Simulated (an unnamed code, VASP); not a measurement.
**Two plane-wave programs on ZrO2**

```
CELL_PARAMETERS angstrom
5.28347 0.00000 0.00000
0.00000 5.11960 0.00000
0.00000 0.00000 5.12025
ATOMIC_POSITIONS crystal
Zr 0.03027 0.75000 0.74906
Zr 0.53027 0.25000 0.74906
Zr 0.03027 0.25000 0.24906
Zr 0.53027 0.75000 0.24906
O 0.22282 0.50000 0.49906
O 0.33771 0.00000 0.49906
O 0.83771 0.00000 0.49906
O 0.72282 0.50000 0.49906
O 0.22284 0.00000 0.99906
O 0.83773 0.50000 0.99906
O 0.72284 0.00000 0.99906
O 0.33773 0.50000 0.99906
```

Alike in both runs: functional PBE; k mesh 4 × 4 × 4; occupations gaussian, width 0.1 eV; no spin polarisation.

The unnamed code relaxed the structure, and its values are those at the end. VASP's run is a single point on that final structure, the one shown.

|  | VASP | unnamed code |
| --- | --- | --- |
| version | VASP 6.6.1 | unnamed code |
| potentials or method | VASP PAW PBE potentials, release 64 (Zr_sv, O) | scalar-relativistic, plane waves, PAW |
| plane-wave cutoff (eV) | 600 | 420 |
| valence electrons in the cell | 96 | 96 |

The unnamed code gave:

```
gap on the k mesh at the Fermi level (eV) : 4.05
least direct gap on the mesh (eV)         : 4.14
pressure (GPa)                            : 0.1
rms of the force components (eV/Å)        : 0.000
```

**Question.** Estimate VASP's values.

**Answer.** gap on the k mesh at the Fermi level (eV): 4.03; least direct gap on the mesh (eV): 4.13; pressure (GPa): 0.2; rms of the force components (eV/Å): 0.013.

With one functional, cell and mesh, what is left measures potentials, basis and numerics.

How long it took:

- unnamed code: 19 s of wall time on 8 threads of an Arm Neoverse V1, started by `dft run input.yaml --threads 8 --pin off --max-ram 22528MiB --backend cpu --events-out ev --progress --plain --runs-dir out`.

Each time is that of a single run on a host shared with other jobs, which can slow it. The unnamed code's time covers its whole relaxation, of 7 steps. The unnamed code was a development build.
